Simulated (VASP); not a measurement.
# Ni (Cmce) in VASP: single point with PBE

Aim: the single point of Ni with PBE.

Everything below comes from runs of VASP 6.6.1. Logs are shortened: lines on timing, memory, paths and dates and some standing lists are left out, and cuts for length are marked.

## (1) The cell of the first run

Symmetry: Cmce, No. 64, orthorhombic system. The conventional cell has a = 3.814 Å, b = 6.460 Å, c = 3.815 Å, α = 90.00°, β = 90.00°, γ = 90.00°. Ni (site symmetry m) has 7 Ni at 2.09 to 2.35 Å within 2.8 Å.

## (2) Single point, PBE

Contents of INCAR:

```
SYSTEM = Ni
ALGO = Normal ; EDIFF = 1E-6
ENCUT = 520 ; GGA = PE
ISIF = 2 ; ISMEAR = -1
LASPH = .True. ; LCHARG = .False.
LREAL = .False. ; LWAVE = .False.
NBANDS = 28 ; NELM = 60
PREC = Accurate ; SIGMA = 0.1
```

Contents of KPOINTS:

```
k-points
0
Gamma
  6 6 5
  0 0 0
```

Contents of POSCAR:

```
Ni
1.0
    1.9070160000      3.2300790000      0.0000000000
    1.9070160000     -3.2300790000      0.0000000000
    0.0000000000      0.0000000000     -3.8148750000
Ni
4
Direct
    0.1549000000      0.8451000000      0.9190000000
    0.3451000000      0.6549000000      0.4190000000
    0.8451000000      0.1549000000      0.0810000000
    0.6549000000      0.3451000000      0.5810000000
```

Potentials or basis: VASP PAW PBE potentials, release 64 (Ni).

Run with:

```bash
cat potpaw_PBE.64/Ni/POTCAR > POTCAR
mpirun -np 1 vasp_std > vasp.out
```

OUTCAR:

```text
SYSTEM = Ni
   EDIFF = 1E-6
   ENCUT = 520
   GGA = PE
   ISIF = 2
   ISMEAR = -1
   LASPH = .True.
   LREAL = .False.
   NELM = 60
   PREC = Accurate

 ion  position               nearest neighbor table
   1  0.155  0.845  0.919-   3 2.09   2 2.27   2 2.27   4 2.30   4 2.30   3 2.35   3 2.35
   2  0.345  0.655  0.419-   4 2.09   1 2.27   1 2.27   3 2.30   3 2.30   4 2.35   4 2.35
   3  0.845  0.155  0.081-   1 2.09   4 2.27   4 2.27   2 2.30   2 2.30   1 2.35   1 2.35
   4  0.655  0.345  0.581-   2 2.09   3 2.27   3 2.27   1 2.30   1 2.30   2 2.35   2 2.35

  LATTYP: Found a base centered orthorhombic cell.
 ALAT       =     3.8140320000
 B/A-ratio  =     1.6937870474
 C/A-ratio  =     1.0002210259

  Lattice vectors:

 A1 = (   1.9070160000,   3.2300790000,   0.0000000000)
 A2 = (   1.9070160000,  -3.2300790000,   0.0000000000)
 A3 = (   0.0000000000,   0.0000000000,  -3.8148750000)

Analysis of symmetry for initial positions (statically):
=====================================================================
 Subroutine PRICEL returns:
 Original cell was already a primitive cell.

 Routine SETGRP: Setting up the symmetry group for a
 base centered orthorhombic supercell.

 Subroutine GETGRP returns: Found  8 space group operations
 (whereof  4 operations were pure point group operations)
 out of a pool of  8 trial point group operations.

The static configuration has the point symmetry C_2h.
 The point group associated with its full space group is D_2h.

Analysis of symmetry for dynamics (positions and initial velocities):
=====================================================================
 Subroutine PRICEL returns:
 Original cell was already a primitive cell.

 Routine SETGRP: Setting up the symmetry group for a
 base centered orthorhombic supercell.

 Subroutine GETGRP returns: Found  8 space group operations
 (whereof  4 operations were pure point group operations)
 out of a pool of  8 trial point group operations.

The dynamic configuration has the point symmetry C_2h.
 The point group associated with its full space group is D_2h.

 Subroutine INISYM returns: Found  8 space group operations
 (whereof  4 operations are pure point group operations),
 and found     1 'primitive' translations

----------------------------------------------------------------------------------------

                                     Primitive cell

  volume of cell :      46.9978

  direct lattice vectors                    reciprocal lattice vectors
[... 86 lines left out ...]
   LNONCOLLINEAR =      F non collinear calculations
   LSORBIT =      F    spin-orbit coupling
   LASPH  =      T    aspherical Exc in radial PAW
   ENCUT  =  520.0 eV  38.22 Ry    6.18 a.u.   6.97  6.97  7.09*2*pi/ulx,y,z
   NELM   =     60;   NELMIN=  2; NELMDL= -5     # of ELM steps
   EDIFF  = 0.1E-05   stopping-criterion for ELM
   LREAL  =      F    real-space projection
   EDIFFG = 0.1E-04   stopping-criterion for IOM
   NSW    =      0    number of steps for IOM
   IBRION =     -1    ionic relax: 0-MD 1-quasi-New 2-CG
   NFREE  =      0    steps in history (QN), initial steepest desc. (CG)
   ISIF   =      2    stress and relaxation
   ISYM   =      2    0-nonsym 1-usesym 2-fastsym
   POTIM  = 0.5000    time-step for ionic-motion
   TEBEG  =    0.0;   TEEND  =   0.0 temperature during run
   PSTRESS=    0.0 pullay stress
   NELECT =      40.0000    total number of electrons
   NUPDOWN=      -1.0000    fix difference up-down
   EMIN   =  10.00;   EMAX   =-10.00  energy-range for DOS
   EFERMI =   0.00;   METHOD = LEGACY
   ISMEAR =    -1;   SIGMA  =   0.10  broadening in eV -4-tet -1-fermi 0-gaus
   EFERMI_NEDOS =   21; number of points for ismear=-14 and -15
   IALGO  =     38    algorithm
   IMIX   =      4    mixing-type and parameters
     AMIX     =   0.40;   BMIX     =  1.00
     AMIX_MAG =   1.60;   BMIX_MAG =  1.00
  volume/ion in A,a.u.               =      11.75        79.29
  Fermi-wavevector in a.u.,A,eV,Ry     =   1.551442  2.931800 32.748849  2.406973
  Thomas-Fermi vector in A             =   2.655961
   LORBIT       =      0    0 simple, 1 ext, 2 COOP (PROOUT), +10 PAW based schemes
   GGA     = PE    functional components
   LHFCALC =     F    Hartree Fock is set to
   AEXX    =    0.0000 exact exchange contribution
   IVDW    =     0    specifies the selected vdW correction
   LEPSILON=     F    determine dielectric tensor
   LRPA    =     F    only Hartree local field effects (RPA)
 non-spin polarized calculation
  energy-cutoff  :      520.00
  volume of cell :       47.00
 maximum number of plane-waves:      1276
   NGX = 13   NGY = 13   NGZ = 15

 number of electron      39.9999997 magnetization

 Free energy of the ion-electron system (eV)
  ---------------------------------------------------
  ext. energy  EPLUGINS =         0.00000000
  ---------------------------------------------------
  free energy    TOTEN  =       -19.04417175 eV

  energy without entropy =      -18.72407827  energy(sigma->0) =      -18.88412501

 E-fermi :   8.3608     XC(G=0): -12.6327

 val. band max:        8.3587398912   @ k =  -0.1667   0.1667   0.2000
 cond. band min:       8.3625332464   @ k =   0.3333   0.3333   0.2000
 fundamental gap:      0.0037933552
 Fermi energy:         8.3607718952

 k-point     1 :       0.0000    0.0000    0.0000
  band No.  band energies     occupation
      1      -0.0719      2.00000
      2       4.5295      2.00000
      3       4.6048      2.00000
      4       4.6516      2.00000
      5       5.1501      2.00000
      6       5.1789      2.00000
[... 733 lines left out ...]
     27      17.9825      0.00000
     28      20.5105      0.00000

 [... further k-points ...]
[... 5 lines left out ...]
  --------------------------------------------------------------------------------------
  -------------------------------------------------------------------------------------
  Total        4.7054833      8.5281599      5.3632061      0.0000000     -0.0000000      0.0000000
  in kB      160.4120654    290.7288468    182.8341333      0.0000000     -0.0000000      0.0000000
  external PRESSURE =     211.3250152 kB  Pullay stress =       0.0000000 kB

 VOLUME and BASIS-vectors are now :
 -----------------------------------------------------------------------------
  energy-cutoff  :      520.00
  volume of cell :       47.00
      direct lattice vectors                 reciprocal lattice vectors
     1.907016000  3.230079000  0.000000000     0.262189725  0.154794976  0.000000000
     1.907016000 -3.230079000  0.000000000     0.262189725 -0.154794976  0.000000000
     0.000000000  0.000000000 -3.814875000     0.000000000  0.000000000 -0.262131787

 POSITION                                       TOTAL-FORCE (eV/Angst)
 -----------------------------------------------------------------------------------
      1.90702     -2.22940     -3.50587         0.000000      0.503532     -0.169046
      1.90702     -1.00068     -1.59843         0.000000     -0.503532     -0.169046
      1.90702      2.22940     -0.30900         0.000000     -0.503532      0.169046
      1.90702      1.00068     -2.21644         0.000000      0.503532      0.169046
 -----------------------------------------------------------------------------------
    total drift:                                0.000000      0.000000     -0.000000

  FREE ENERGIE OF THE ION-ELECTRON SYSTEM (eV)
  ---------------------------------------------------
  free  energy   TOTEN  =       -19.0441717501 eV

  energy  without entropy=      -18.7240782666  energy(sigma->0) =      -18.88412501
```

stdout:

```text
POSCAR found type information on POSCAR Ni
 POSCAR found :  1 types and       4 ions
 scaLAPACK will be used
 LDA part: xc-table for (Slater+PW92), standard interpolation
 POSCAR, INCAR and KPOINTS ok, starting setup
 FFT: planning ... GRIDC
 FFT: planning ... GRID_SOFT
 FFT: planning ... GRID
 WAVECAR not read
 entering main loop
```

Wall time 26 s (1 thread of Intel Xeon Platinum 8488C (Sapphire Rapids), shared host); peak memory 0.17 GiB.

What came out:

```
Free energy            : -19.0442 eV
Pressure               : 21.1 GPa
Largest force          : 0.531 eV/Å
Band gap on the k mesh : zero (band 20 reaches 8.43 eV, above the bottom of band 21 at 8.20 eV)
```

Forces in eV/Å, atoms in the order of the input:
```
Ni   0.000  0.504 -0.169
Ni   0.000 -0.504 -0.169
Ni   0.000 -0.504  0.169
Ni   0.000  0.504  0.169
```

Caveat: the run has no spin polarisation. Spin polarisation is off, so any magnetic state and its effect on volume and gap are missing.
